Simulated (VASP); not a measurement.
# InP (R3m) in VASP: single point with PBEsol

Aim: the single point of InP with PBEsol.

All numbers are computed with VASP 6.6.1; they aren't measurements. Logs are shortened: lines on timing, memory, paths and dates and some standing lists are left out, and cuts for length are marked.

**1. The cell of the first run**

Symmetry: R3m, No. 160, trigonal system. The conventional cell has a = 4.138 Å, b = 4.138 Å, c = 10.385 Å, α = 90.00°, β = 90.00°, γ = 120.00°. Within 3.4 Å of In (site symmetry 3m) lie 4 P at 2.55 to 2.57 Å. P (site symmetry 3m) has 4 In at 2.55 to 2.57 Å within 3.4 Å.

**2. Single point, PBEsol**

Input file INCAR:

```
SYSTEM = InP
ALGO = Normal ; EDIFF = 1E-6
ENCUT = 500 ; GGA = PS
GGA_COMPAT = .FALSE. ; ISIF = 2
ISMEAR = 0 ; LASPH = .TRUE.
LCHARG = .FALSE. ; LREAL = .FALSE.
LWAVE = .FALSE. ; NBANDS = 16
NELM = 120 ; PREC = Accurate
SIGMA = 0.01
```

Input file KPOINTS:

```
k-points
0
G
  6 6 6
  0 0 0
```

Input file POSCAR:

```
InP
1.0
    0.0479682481      2.9739877588      2.9739877588
    2.9739877588      0.0479682481      2.9739877588
    2.9739877588      2.9739877588      0.0479682481
In P
1 1
Direct
    0.0012925464      0.0012925464      0.0012925464
    0.2487074536      0.2487074536      0.2487074536
```

Potentials or basis: VASP PAW PBE potentials, release 64 (In_d, P).

Launch:

```bash
cat potpaw_PBE.64/In_d/POTCAR potpaw_PBE.64/P/POTCAR > POTCAR
mpirun -np 1 vasp_std > vasp.out
```

OUTCAR:

```text
SYSTEM = InP
   EDIFF = 1E-6
   ENCUT = 500
   GGA = PS
   ISIF = 2
   ISMEAR = 0
   LASPH = .TRUE.
   LREAL = .FALSE.
   NELM = 120
   PREC = Accurate

 ion  position               nearest neighbor table
   1  0.001  0.001  0.001-   2 2.55   2 2.55   2 2.55   2 2.57
   2  0.249  0.249  0.249-   1 2.55   1 2.55   1 2.55   1 2.57

  LATTYP: Found a trigonal (rhomboedric) cell.
 ALAT       =     4.2061273556
 COS(alpha) =     0.5160621412

  Lattice vectors:

 A1 = (   0.0479682481,   2.9739877588,   2.9739877588)
 A2 = (   2.9739877588,   0.0479682481,   2.9739877588)
 A3 = (   2.9739877588,   2.9739877588,   0.0479682481)

Analysis of symmetry for initial positions (statically):
=====================================================================
 Subroutine PRICEL returns:
 Original cell was already a primitive cell.

 Routine SETGRP: Setting up the symmetry group for a
 trigonal (rhombohedral) supercell.

 Subroutine GETGRP returns: Found  6 space group operations
 (whereof  6 operations were pure point group operations)
 out of a pool of 12 trial point group operations.

The static configuration has the point symmetry C_3v.

Analysis of symmetry for dynamics (positions and initial velocities):
=====================================================================
 Subroutine PRICEL returns:
 Original cell was already a primitive cell.

 Routine SETGRP: Setting up the symmetry group for a
 trigonal (rhombohedral) supercell.

 Subroutine GETGRP returns: Found  6 space group operations
 (whereof  6 operations were pure point group operations)
 out of a pool of 12 trial point group operations.

The dynamic configuration has the point symmetry C_3v.

 Subroutine INISYM returns: Found  6 space group operations
 (whereof  6 operations are pure point group operations),
 and found     1 'primitive' translations

----------------------------------------------------------------------------------------

                                     Primitive cell

  volume of cell :      51.3348

  direct lattice vectors                    reciprocal lattice vectors
     0.047968248  2.973987759  2.973987759    -0.172247675  0.169513546  0.169513546
     2.973987759  0.047968248  2.973987759     0.169513546 -0.172247675  0.169513546
     2.973987759  2.973987759  0.047968248     0.169513546  0.169513546 -0.172247675

  length of vectors
     4.206127356  4.206127356  4.206127356     0.295193065  0.295193065  0.295193065

  position of ions in fractional coordinates (direct lattice)
     0.001292546  0.001292546  0.001292546
     0.248707454  0.248707454  0.248707454

  ion indices of the primitive-cell ions
   primitive index   ion index
                 1           1
                 2           2

----------------------------------------------------------------------------------------

 KPOINTS: k-points

Automatic generation of k-mesh.
 Grid dimensions read from file:
 generate k-points for:    6    6    6

 Generating k-lattice:

  Cartesian coordinates                     Fractional coordinates (reciprocal lattice)
    -0.028707946  0.028252258  0.028252258     0.166666667 -0.000000000 -0.000000000
     0.028252258 -0.028707946  0.028252258    -0.000000000  0.166666667 -0.000000000
     0.028252258  0.028252258 -0.028707946    -0.000000000 -0.000000000  0.166666667

  Length of vectors
     0.049198844  0.049198844  0.049198844

  Shift w.r.t. Gamma in fractional coordinates (k-lattice)
     0.000000000  0.000000000  0.000000000

 Subroutine IBZKPT returns following result:
 ===========================================

 Found     32 irreducible k-points:

 Following reciprocal coordinates:
            Coordinates               Weight
  0.000000  0.000000  0.000000      1.000000
  0.166667  0.000000  0.000000      6.000000
  0.333333  0.000000 -0.000000      6.000000
  0.500000 -0.000000 -0.000000      3.000000
  0.166667  0.166667  0.000000      6.000000
  0.333333  0.166667 -0.000000     12.000000
[... 16 lines left out ...]
  0.500000  0.500000  0.166667      6.000000
 -0.333333  0.500000  0.166667     12.000000
 [... further k-points ...]
   k-points           NKPTS =     32   k-points in BZ     NKDIM =     32   number of bands    NBANDS=     16
   number of dos      NEDOS =    301   number of ions     NIONS =      2
   total plane-waves  NPLWV =  32768
   dimension x,y,z NGX =    32 NGY =   32 NGZ =   32
   dimension x,y,z NGXF=    64 NGYF=   64 NGZF=   64
   ions per type =               1   1
   NGX,Y,Z   is equivalent  to a cutoff of  12.65, 12.65, 12.65 a.u.
   NGXF,Y,Z  is equivalent  to a cutoff of  25.30, 25.30, 25.30 a.u.
 SYSTEM =  InP
   PREC   = accura    normal or accurate (medium, high low for compatibility)
   ISTART =      0    job   : 0-new  1-cont  2-samecut
   ICHARG =      2    charge: 1-file 2-atom 10-const
   ISPIN  =      1    spin polarized calculation?
   LNONCOLLINEAR =      F non collinear calculations
   LSORBIT =      F    spin-orbit coupling
   LASPH  =      T    aspherical Exc in radial PAW
   ENCUT  =  500.0 eV  36.75 Ry    6.06 a.u.   7.67  7.67  7.67*2*pi/ulx,y,z
   NELM   =    120;   NELMIN=  2; NELMDL= -5     # of ELM steps
   EDIFF  = 0.1E-05   stopping-criterion for ELM
   LREAL  =      F    real-space projection
[... 7 lines left out ...]
   TEBEG  =    0.0;   TEEND  =   0.0 temperature during run
   PSTRESS=    0.0 pullay stress
   NELECT =      18.0000    total number of electrons
   NUPDOWN=      -1.0000    fix difference up-down
   EMIN   =  10.00;   EMAX   =-10.00  energy-range for DOS
   EFERMI =   0.00;   METHOD = LEGACY
   ISMEAR =     0;   SIGMA  =   0.01  broadening in eV -4-tet -1-fermi 0-gaus
   EFERMI_NEDOS =   21; number of points for ismear=-14 and -15
   IALGO  =     38    algorithm
   IMIX   =      4    mixing-type and parameters
     AMIX     =   0.40;   BMIX     =  1.00
     AMIX_MAG =   1.60;   BMIX_MAG =  1.00
  volume/ion in A,a.u.               =      25.67       173.21
  Fermi-wavevector in a.u.,A,eV,Ry     =   1.154414  2.181527 18.132106  1.332672
  Thomas-Fermi vector in A             =   2.291051
   LORBIT       =      0    0 simple, 1 ext, 2 COOP (PROOUT), +10 PAW based schemes
   GGA     = PS    functional components
   LHFCALC =     F    Hartree Fock is set to
   AEXX    =    0.0000 exact exchange contribution
   IVDW    =     0    specifies the selected vdW correction
   LEPSILON=     F    determine dielectric tensor
   LRPA    =     F    only Hartree local field effects (RPA)
 non-spin polarized calculation
 Gauss-broadening in eV      SIGMA  =   0.01
  energy-cutoff  :      500.00
  volume of cell :       51.33
 maximum number of plane-waves:      1321
 NGX is ok and might be reduce to    32
   NGX = 15   NGY = 15   NGZ = 15

 number of electron      18.0000005 magnetization

 Free energy of the ion-electron system (eV)
  ---------------------------------------------------
  ext. energy  EPLUGINS =         0.00000000
  ---------------------------------------------------
  free energy    TOTEN  =        -9.13634219 eV

  energy without entropy =       -9.13634219  energy(sigma->0) =       -9.13634219

 E-fermi :   4.9796     XC(G=0):  -9.3908

 val. band max:        4.9388537389   @ k =   0.0000   0.0000   0.0000
 cond. band min:       5.3784165959   @ k =   0.0000   0.0000   0.0000
 fundamental gap:      0.4395628570
 Fermi energy:         4.9796312343

 k-point     1 :       0.0000    0.0000    0.0000
  band No.  band energies     occupation
      1      -9.2339      2.00000
      2      -9.2339      2.00000
      3      -9.2322      2.00000
      4      -9.0890      2.00000
      5      -9.0890      2.00000
      6      -6.5285      2.00000
[... 8 lines left out ...]
     15      14.2813      0.00000
     16      14.2813      0.00000

 k-point     2 :       0.1667    0.0000    0.0000
  band No.  band energies     occupation
      1      -9.2648      2.00000
      2      -9.2215      2.00000
      3      -9.2201      2.00000
      4      -9.0892      2.00000
      5      -9.0881      2.00000
      6      -6.2177      2.00000
[... 8 lines left out ...]
     15      13.4697      0.00000
     16      14.0971      0.00000

 k-point     3 :       0.3333    0.0000   -0.0000
  band No.  band energies     occupation
      1      -9.3226      2.00000
      2      -9.2022      2.00000
      3      -9.2011      2.00000
      4      -9.0841      2.00000
      5      -9.0804      2.00000
      6      -5.4142      2.00000
[... 8 lines left out ...]
     15      13.7549      0.00000
     16      14.0393      0.00000

 k-point     4 :       0.5000   -0.0000   -0.0000
  band No.  band energies     occupation
      1      -9.3498      2.00000
      2      -9.1959      2.00000
      3      -9.1948      2.00000
      4      -9.0781      2.00000
      5      -9.0730      2.00000
      6      -4.8140      2.00000
[... 8 lines left out ...]
     15      15.2168      0.00000
     16      15.6584      0.00000

 k-point     5 :       0.1667    0.1667    0.0000
  band No.  band energies     occupation
      1      -9.2847      2.00000
      2      -9.2105      2.00000
      3      -9.2082      2.00000
      4      -9.0993      2.00000
      5      -9.0807      2.00000
      6      -6.1213      2.00000
[... 8 lines left out ...]
     15      14.5329      0.00000
     16      15.0926      0.00000

 k-point     6 :       0.3333    0.1667   -0.0000
  band No.  band energies     occupation
      1      -9.3290      2.00000
      2      -9.1940      2.00000
      3      -9.1859      2.00000
      4      -9.1035      2.00000
      5      -9.0736      2.00000
      6      -5.4784      2.00000
[... 8 lines left out ...]
     15      14.7391      0.00000
     16      15.4415      0.00000
[... 267 lines left out ...]
 k-point    21 :      -0.3333    0.3333    0.1667
  band No.  band energies     occupation
      1      -9.3686      2.00000
      2      -9.1823      2.00000
      3      -9.1538      2.00000
      4      -9.1024      2.00000
      5      -9.0752      2.00000
      6      -4.3345      2.00000
[... 8 lines left out ...]
     15      15.8998      0.00000
     16      16.5366      0.00000

 k-point    22 :      -0.1667    0.3333    0.1667
  band No.  band energies     occupation
      1      -9.3608      2.00000
      2      -9.1813      2.00000
      3      -9.1633      2.00000
      4      -9.1079      2.00000
      5      -9.0707      2.00000
      6      -4.7908      2.00000
[... 8 lines left out ...]
     15      15.9546      0.00000
     16      16.6057      0.00000

 k-point    23 :       0.5000    0.5000    0.1667
  band No.  band energies     occupation
      1      -9.3852      2.00000
      2      -9.1545      2.00000
      3      -9.1502      2.00000
      4      -9.1224      2.00000
      5      -9.0639      2.00000
      6      -4.4439      2.00000
[... 8 lines left out ...]
     15      15.5762      0.00000
     16      16.5938      0.00000

 k-point    24 :      -0.3333    0.5000    0.1667
  band No.  band energies     occupation
      1      -9.3861      2.00000
      2      -9.1653      2.00000
      3      -9.1414      2.00000
      4      -9.1160      2.00000
      5      -9.0680      2.00000
      6      -4.1433      2.00000
[... 8 lines left out ...]
     15      15.9954      0.00000
     16      16.7232      0.00000

 [... further k-points ...]
[... 5 lines left out ...]
  --------------------------------------------------------------------------------------
  -------------------------------------------------------------------------------------
  Total       -0.2342904     -0.2342904     -0.2342904     -0.2270702     -0.2270702     -0.2270702
  in kB       -7.3122858     -7.3122858     -7.3122858     -7.0869397     -7.0869397     -7.0869397
  external PRESSURE =      -7.3122858 kB  Pullay stress =       0.0000000 kB

 VOLUME and BASIS-vectors are now :
 -----------------------------------------------------------------------------
  energy-cutoff  :      500.00
  volume of cell :       51.33
      direct lattice vectors                 reciprocal lattice vectors
     0.047968248  2.973987759  2.973987759    -0.172247675  0.169513546  0.169513546
     2.973987759  0.047968248  2.973987759     0.169513546 -0.172247675  0.169513546
     2.973987759  2.973987759  0.047968248     0.169513546  0.169513546 -0.172247675

 POSITION                                       TOTAL-FORCE (eV/Angst)
 -----------------------------------------------------------------------------------
      0.00775      0.00775      0.00775        -0.001347     -0.001347     -0.001347
      1.49124      1.49124      1.49124         0.001347      0.001347      0.001347
 -----------------------------------------------------------------------------------
    total drift:                                0.000043      0.000043      0.000043

  FREE ENERGIE OF THE ION-ELECTRON SYSTEM (eV)
  ---------------------------------------------------
  free  energy   TOTEN  =        -9.1363421942 eV

  energy  without entropy=       -9.1363421942  energy(sigma->0) =       -9.13634219
```

Run time: 43 s. Hardware: 1 thread of AMD EPYC 7R13, shared host; peak memory 0.15 GiB.

Results:

```
Free energy            : -9.1363 eV
Pressure               : -0.7 GPa
Band gap on the k mesh : 0.44 eV
```

Forces on the atoms (eV/Å):
```
In  -0.001 -0.001 -0.001
P    0.001  0.001  0.001
```

Caveat: semilocal functionals underestimate gaps, and a narrow one can read as zero; the PAW data sets were made with another functional, which shifts forces and pressure a little; spin-orbit coupling is left out, which moves the levels of the heavy elements.
